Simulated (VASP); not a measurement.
Wanted: the native input for a VASP 6.6.1 run.

- Task: single point
- Functional: r2SCAN
- Potentials or basis: VASP PAW PBE potentials, release 64 (Mn_pv)
- Cutoff: 520 eV
- k mesh: 13 × 13 × 13
- Occupations: fermi-dirac, width 0.1 eV
- Spin: no spin polarisation
- Dipole correction: no
- Further INCAR settings: ALGO = Normal; EDIFF = 1e-07; NBANDS = 20

Crystal: Mn.

```xyz
2
Lattice="0.0000 2.4144 2.4144 2.4144 0.0000 2.4144 2.4144 2.4144 0.0000" Properties=species:S:1:pos:R:3 pbc="T T T"
Mn    0.6036    0.6036    0.6036
Mn    4.2253    4.2253    4.2253
```

This cell differs from its parent crystal: volume scaled by 0.96.

These files were run (other wordings do the same):

POSCAR

```
Mn
1.0
    0.0000000000      2.4144455749      2.4144455749
    2.4144455749      0.0000000000      2.4144455749
    2.4144455749      2.4144455749      0.0000000000
Mn
2
Direct
    0.1250000000      0.1250000000      0.1250000000
    0.8750000000      0.8750000000      0.8750000000
```

INCAR.step1

```
PREC     = Accurate       # precision mode
ENCUT    = 520            # plane-wave cutoff, eV
ISMEAR   = -1             # smearing method
SIGMA    = 0.1            # smearing width, eV
LREAL    = False          # projectors in reciprocal space
LASPH    = True           # aspherical terms in the spheres
NELM     = 60             # most SCF steps
NBANDS   = 20             # bands
GGA      = PE             # functional
ALGO     = Normal         # electronic algorithm
EDIFF    = 1E-4           # SCF threshold, eV
LWAVE    = True           # write WAVECAR
LCHARG   = False          # write CHGCAR
```

INCAR.step2

```
PREC     = Accurate       # precision mode
ENCUT    = 520            # plane-wave cutoff, eV
EDIFF    = 1E-7           # SCF threshold, eV
ISMEAR   = -1             # smearing method
SIGMA    = 0.1            # smearing width, eV
LREAL    = False          # projectors in reciprocal space
LASPH    = True           # aspherical terms in the spheres
NELM     = 60             # most SCF steps
ALGO     = Normal         # electronic algorithm
ISIF     = 2              # what is computed and relaxed
LWAVE    = False          # write WAVECAR
LCHARG   = False          # write CHGCAR
METAGGA  = R2SCAN         # meta-GGA
LMIXTAU  = True         
NBANDS   = 20             # bands
ISTART   = 1
```

KPOINTS

```
Automatic mesh
0
Gamma
  13 13 13
```

Potentials or basis: VASP PAW PBE potentials, release 64 (Mn_pv).

Command:

```console
$ cat potpaw_PBE.64/Mn_pv/POTCAR > POTCAR
$ cp INCAR.step1 INCAR
$ mpirun -np 1 vasp_std > vasp.out
$ cp INCAR.step2 INCAR
$ mpirun -np 1 vasp_std > vasp.out
```

It gave:

```json
{
  "Pressure": "8.4 GPa",
  "Band gap on the k mesh": "zero (band 13 reaches 7.29 eV, above the bottom of band 14 at 6.67 eV)"
}
```

Caveat: the PAW data sets were made with another functional, which shifts forces and pressure a little; the run has no spin polarisation.

Run time: 9.9 min on 1 thread of AMD EPYC 7R13, with other jobs on the host, peak memory 0.15 GiB.
